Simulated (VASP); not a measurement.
# Mg3NCl3 (P1) in VASP: single point with PBE

Aim: the single point of Mg3NCl3 with PBE.

Everything below comes from runs of VASP 6.6.1. Logs are shortened: lines on timing, memory, paths and dates and some standing lists are left out, and cuts for length are marked.

## Step 1: The cell of the first run

The typed cell holds 7 atoms: a = 4.954 Å, b = 4.968 Å, c = 4.951 Å, α = 89.33°, β = 93.36°, γ = 90.03°.

## Step 2: Single point, PBE

The input, INCAR:

```
SYSTEM = Mg3NCl3
ALGO = Normal
EDIFF = 1E-6
ENCUT = 600
GGA = PE
GGA_COMPAT = .FALSE.
ISIF = 2
ISMEAR = -1
LASPH = .TRUE.
LCHARG = .FALSE.
LREAL = .FALSE.
LWAVE = .FALSE.
NBANDS = 25
NELM = 120
PREC = Accurate
SIGMA = 0.1
```

The input, KPOINTS:

```
Automatic mesh
0
Gamma
  4 4 4
  0 0.5 0
```

The input, POSCAR:

```
Mg3NCl3
1.0
    4.9513760000     -0.0008930000     -0.1452160000
   -0.0008930000      4.9679800000      0.0288030000
   -0.1452160000      0.0288030000      4.9490790000
Mg N Cl
3 1 3
Direct
    0.9810250000      0.4711280000      0.5027050000
    0.4673180000      0.9972030000      0.4760830000
    0.4761350000      0.5060850000      0.9951490000
    0.5417770000      0.4928940000      0.5108780000
    0.4955360000      0.9614350000      0.9838960000
    0.0309450000      0.4851930000      0.9719100000
    0.9688880000      0.9998760000      0.4938330000
```

Potentials or basis: VASP PAW PBE potentials, release 64 (Mg, N, Cl).

Started as:

```
$ cat potpaw_PBE.64/Mg/POTCAR potpaw_PBE.64/N/POTCAR potpaw_PBE.64/Cl/POTCAR > POTCAR
$ mpirun -np 1 vasp_std > vasp.out
```

OUTCAR:

```text
SYSTEM = Mg3NCl3
   EDIFF = 1E-6
   ENCUT = 600
   GGA = PE
   ISIF = 2
   ISMEAR = -1
   LASPH = .TRUE.
   LREAL = .FALSE.
   NELM = 120
   PREC = Accurate

 ion  position               nearest neighbor table
   1  0.981  0.471  0.503-   4 2.18   6 2.32   7 2.34   7 2.63   6 2.65   3 3.36   2 3.38   3 3.44
                             2 3.46   2 3.56   3 3.60   3 3.62   2 3.64
   2  0.467  0.997  0.476-   5 2.46   7 2.48   7 2.48   4 2.50   5 2.51   4 2.54   1 3.38   3 3.43
                             3 3.45   1 3.46   3 3.52   1 3.56   3 3.62   1 3.64
   3  0.476  0.506  0.995-   6 2.20   5 2.26   4 2.44   4 2.56   5 2.71   6 2.76   1 3.36   2 3.43
                             1 3.44   2 3.45   2 3.52   1 3.60   1 3.62   2 3.62
   4  0.542  0.493  0.511-   1 2.18   3 2.44   2 2.50   2 2.54   3 2.56
   5  0.496  0.961  0.984-   3 2.26   2 2.46   2 2.51   3 2.71
   6  0.031  0.485  0.972-   3 2.20   1 2.32   1 2.65   3 2.76
   7  0.969  1.000  0.494-   1 2.34   2 2.48   2 2.48   1 2.63

  LATTYP: Found a triclinic cell.
 ALAT       =     4.9512927855
 B/A-ratio  =     1.0004468156
 C/A-ratio  =     1.0033871538
 COS(alpha) =     0.0005299064
 COS(beta)  =     0.0116174815
 COS(gamma) =     0.0586200482

  Lattice vectors:

 A1 = (   0.1452160000,  -0.0288030000,  -4.9490790000)
 A2 = (   4.9513760000,  -0.0008930000,  -0.1452160000)
 A3 = (   0.0008930000,  -4.9679800000,  -0.0288030000)

Analysis of symmetry for initial positions (statically):
=====================================================================
 Subroutine PRICEL returns:
 Original cell was already a primitive cell.

 Routine SETGRP: Setting up the symmetry group for a
 triclinic supercell.

 Subroutine GETGRP returns: Found  1 space group operations
 (whereof  1 operations were pure point group operations)
 out of a pool of  2 trial point group operations.

The static configuration has the point symmetry C_1 .

Analysis of symmetry for dynamics (positions and initial velocities):
=====================================================================
 Subroutine PRICEL returns:
 Original cell was already a primitive cell.

 Routine SETGRP: Setting up the symmetry group for a
 triclinic supercell.

 Subroutine GETGRP returns: Found  1 space group operations
 (whereof  1 operations were pure point group operations)
 out of a pool of  2 trial point group operations.

The dynamic configuration has the point symmetry C_1 .

 Subroutine INISYM returns: Found  1 space group operations
 (whereof  1 operations are pure point group operations),
 and found     1 'primitive' translations

----------------------------------------------------------------------------------------

                                     Primitive cell

  volume of cell :     121.6302

  direct lattice vectors                    reciprocal lattice vectors
     4.951376000 -0.000893000 -0.145216000     0.202138011  0.000001947  0.005931127
    -0.000893000  4.967980000  0.028803000     0.000001947  0.201295847 -0.001171459
    -0.145216000  0.028803000  4.949079000     0.005931127 -0.001171459  0.202238646

  length of vectors
     4.953505100  4.968063576  4.951292785     0.202225008  0.201299256  0.202328991

  position of ions in fractional coordinates (direct lattice)
     0.981025000  0.471128000  0.502705000
     0.467318000  0.997203000  0.476083000
     0.476135000  0.506085000  0.995149000
     0.541777000  0.492894000  0.510878000
     0.495536000  0.961435000  0.983896000
     0.030945000  0.485193000  0.971910000
     0.968888000  0.999876000  0.493833000

  ion indices of the primitive-cell ions
   primitive index   ion index
                 1           1
                 2           2
                 3           3
                 4           4
                 5           5
                 6           6
                 7           7

----------------------------------------------------------------------------------------

 KPOINTS: Automatic mesh

Automatic generation of k-mesh.
 Grid dimensions read from file:
 generate k-points for:    4    4    4

 Generating k-lattice:

  Cartesian coordinates                     Fractional coordinates (reciprocal lattice)
     0.050534503  0.000000487  0.001482782     0.250000000  0.000000000  0.000000000
     0.000000487  0.050323962 -0.000292865     0.000000000  0.250000000 -0.000000000
     0.001482782 -0.000292865  0.050559662    -0.000000000  0.000000000  0.250000000

  Length of vectors
     0.050556252  0.050324814  0.050582248

  Shift w.r.t. Gamma in fractional coordinates (k-lattice)
     0.000000000  0.500000000  0.000000000

 Subroutine IBZKPT returns following result:
 ===========================================

 Found     32 irreducible k-points:

 Following reciprocal coordinates:
            Coordinates               Weight
  0.000000  0.125000  0.000000      2.000000
  0.250000  0.125000  0.000000      2.000000
  0.500000  0.125000  0.000000      2.000000
 -0.250000  0.125000 -0.000000      2.000000
  0.000000  0.375000 -0.000000      2.000000
  0.250000  0.375000  0.000000      2.000000
[... 16 lines left out ...]
  0.500000 -0.125000  0.250000      2.000000
 -0.250000 -0.125000  0.250000      2.000000
 [... further k-points ...]
   k-points           NKPTS =     32   k-points in BZ     NKDIM =     32   number of bands    NBANDS=     25
   number of dos      NEDOS =    301   number of ions     NIONS =      7
   total plane-waves  NPLWV =  64000
   dimension x,y,z NGX =    40 NGY =   40 NGZ =   40
   dimension x,y,z NGXF=    80 NGYF=   80 NGZF=   80
   ions per type =               3   1   3
   NGX,Y,Z   is equivalent  to a cutoff of  13.42, 13.39, 13.43 a.u.
   NGXF,Y,Z  is equivalent  to a cutoff of  26.85, 26.77, 26.86 a.u.
 SYSTEM =  Mg3NCl3
   PREC   = accura    normal or accurate (medium, high low for compatibility)
   ISTART =      0    job   : 0-new  1-cont  2-samecut
   ICHARG =      2    charge: 1-file 2-atom 10-const
   ISPIN  =      1    spin polarized calculation?
   LNONCOLLINEAR =      F non collinear calculations
   LSORBIT =      F    spin-orbit coupling
   LASPH  =      T    aspherical Exc in radial PAW
   ENCUT  =  600.0 eV  44.10 Ry    6.64 a.u.   9.89  9.92  9.89*2*pi/ulx,y,z
   NELM   =    120;   NELMIN=  2; NELMDL= -5     # of ELM steps
   EDIFF  = 0.1E-05   stopping-criterion for ELM
   LREAL  =      F    real-space projection
   EDIFFG = 0.1E-04   stopping-criterion for IOM
   NSW    =      0    number of steps for IOM
   IBRION =     -1    ionic relax: 0-MD 1-quasi-New 2-CG
   NFREE  =      0    steps in history (QN), initial steepest desc. (CG)
   ISIF   =      2    stress and relaxation
   ISYM   =      2    0-nonsym 1-usesym 2-fastsym
   POTIM  = 0.5000    time-step for ionic-motion
   TEBEG  =    0.0;   TEEND  =   0.0 temperature during run
   PSTRESS=    0.0 pullay stress
   NELECT =      32.0000    total number of electrons
   NUPDOWN=      -1.0000    fix difference up-down
   EMIN   =  10.00;   EMAX   =-10.00  energy-range for DOS
   EFERMI =   0.00;   METHOD = LEGACY
   ISMEAR =    -1;   SIGMA  =   0.10  broadening in eV -4-tet -1-fermi 0-gaus
   EFERMI_NEDOS =   21; number of points for ismear=-14 and -15
   IALGO  =     38    algorithm
   IMIX   =      4    mixing-type and parameters
     AMIX     =   0.40;   BMIX     =  1.00
     AMIX_MAG =   1.60;   BMIX_MAG =  1.00
  volume/ion in A,a.u.               =      17.38       117.26
  Fermi-wavevector in a.u.,A,eV,Ry     =   1.049005  1.982332 14.972012  1.100412
  Thomas-Fermi vector in A             =   2.183950
   LORBIT       =      0    0 simple, 1 ext, 2 COOP (PROOUT), +10 PAW based schemes
   GGA     = PE    functional components
   LHFCALC =     F    Hartree Fock is set to
   AEXX    =    0.0000 exact exchange contribution
   IVDW    =     0    specifies the selected vdW correction
   LEPSILON=     F    determine dielectric tensor
   LRPA    =     F    only Hartree local field effects (RPA)
 non-spin polarized calculation
  energy-cutoff  :      600.00
  volume of cell :      121.63
 maximum number of plane-waves:      4075
   NGX = 19   NGY = 19   NGZ = 19

 number of electron      32.0000002 magnetization

 Free energy of the ion-electron system (eV)
  ---------------------------------------------------
  ext. energy  EPLUGINS =         0.00000000
  ---------------------------------------------------
  free energy    TOTEN  =       -25.85499928 eV

  energy without entropy =      -25.85499525  energy(sigma->0) =      -25.85499727

 E-fermi :   5.0129     XC(G=0):  -9.3758

 val. band max:        3.7745829296   @ k =   0.0000   0.1250   0.0000
 cond. band min:       6.0752636232   @ k =   0.0000   0.1250   0.0000
 fundamental gap:      2.3006806936
 Fermi energy:         5.0129030455

 k-point     1 :       0.0000    0.1250    0.0000
  band No.  band energies     occupation
      1     -13.1700      2.00000
      2     -12.3863      2.00000
      3     -12.2736      2.00000
      4      -7.1475      2.00000
      5      -2.3647      2.00000
      6      -2.2845      2.00000
[... 17 lines left out ...]
     24      11.8855      0.00000
     25      12.0628      0.00000

 k-point     2 :       0.2500    0.1250    0.0000
  band No.  band energies     occupation
      1     -13.0582      2.00000
      2     -12.4746      2.00000
      3     -12.2834      2.00000
      4      -7.1847      2.00000
      5      -2.2055      2.00000
      6      -2.1339      2.00000
[... 17 lines left out ...]
     24      11.3500      0.00000
     25      12.0853      0.00000

 k-point     3 :       0.5000    0.1250    0.0000
  band No.  band energies     occupation
      1     -12.8754      2.00000
      2     -12.6346      2.00000
      3     -12.2930      2.00000
      4      -7.2201      2.00000
      5      -2.0490      2.00000
      6      -1.8373      2.00000
[... 552 lines left out ...]
 k-point    23 :       0.5000   -0.1250    0.2500
  band No.  band energies     occupation
      1     -12.8057      2.00000
      2     -12.6075      2.00000
      3     -12.3582      2.00000
      4      -7.2219      2.00000
      5      -2.4465      2.00000
      6      -2.1856      2.00000
[... 17 lines left out ...]
     24      11.1704      0.00000
     25      11.4373      0.00000

 k-point    24 :      -0.2500   -0.1250    0.2500
  band No.  band energies     occupation
      1     -12.9841      2.00000
      2     -12.4526      2.00000
      3     -12.3543      2.00000
      4      -7.1965      2.00000
      5      -2.3931      2.00000
      6      -2.1987      2.00000
[... 17 lines left out ...]
     24      11.2242      0.00000
     25      11.6446      0.00000

 [... further k-points ...]

------------------------ aborting loop because EDIFF is reached ----------------------------------------

  FORCE on cell =-STRESS in cart. coord.  units (eV):
  Direction    XX          YY          ZZ          XY          YZ          ZX
  --------------------------------------------------------------------------------------
  -------------------------------------------------------------------------------------
  Total        2.8841479      1.6906129      0.0342985      0.3775166     -0.2040681      2.0836276
  in kB       37.9915078     22.2696390      0.4517974      4.9728460     -2.6880920     27.4466345
  external PRESSURE =      20.2376481 kB  Pullay stress =       0.0000000 kB

 VOLUME and BASIS-vectors are now :
 -----------------------------------------------------------------------------
  energy-cutoff  :      600.00
  volume of cell :      121.63
      direct lattice vectors                 reciprocal lattice vectors
     4.951376000 -0.000893000 -0.145216000     0.202138011  0.000001947  0.005931127
    -0.000893000  4.967980000  0.028803000     0.000001947  0.201295847 -0.001171459
    -0.145216000  0.028803000  4.949079000     0.005931127 -0.001171459  0.202238646

 POSITION                                       TOTAL-FORCE (eV/Angst)
 -----------------------------------------------------------------------------------
      4.78400      2.35416      2.35904        -0.523411      0.750453     -0.645421
      2.24384      4.96738      2.31703         0.438340      0.026682      0.320853
      2.21256      2.54246      4.87051         1.974368     -1.104499     -0.051487
      2.60791      2.46292      2.46390        -1.018035     -0.225061     -0.558076
      2.30985      4.80429      4.82511         0.128032      1.427552      0.032038
      0.01165      2.43840      4.81954        -1.615863     -0.127050      1.066552
      4.72472      4.98072      2.33212         0.616569     -0.748076     -0.164460
 -----------------------------------------------------------------------------------
    total drift:                               -0.000133     -0.000438     -0.000381

  FREE ENERGIE OF THE ION-ELECTRON SYSTEM (eV)
  ---------------------------------------------------
  free  energy   TOTEN  =       -25.8549992805 eV

  energy  without entropy=      -25.8549952506  energy(sigma->0) =      -25.85499727
```

It took 2.9 min on 1 thread of Intel Xeon (Emerald Rapids), shared host; peak memory 0.31 GiB.

Results:

| Item | Value |
| --- | --- |
| Free energy | -25.8550 eV |
| Pressure | 2.0 GPa |
| Largest force | 2.263 eV/Å |
| Band gap on the k mesh | 2.30 eV |

Forces in eV/Å, atoms in the order of the input:
```
Mg  -0.523  0.750 -0.645
Mg   0.438  0.027  0.321
Mg   1.974 -1.104 -0.051
N   -1.018 -0.225 -0.558
Cl   0.128  1.428  0.032
Cl  -1.616 -0.127  1.067
Cl   0.617 -0.748 -0.164
```

Stress tensor (GPa, compression positive):
```
 3.80  0.50  2.74
 0.50  2.23 -0.27
 2.74 -0.27  0.05
```

Levels at points of the mesh, in eV from the valence-band top:
```tsv
k point	band 14	band 15	band 16	band 17	band 18	band 19
(0.00, 0.12, 0.00)	-0.40	-0.28	0.00	2.30	3.04	3.15
```

Caveat: a shifted mesh leaves out Γ, where band edges can lie; forces of over 1 eV/Å act on the atoms, so gaps and moduli don't describe the material at rest. A k mesh can miss the band edges.
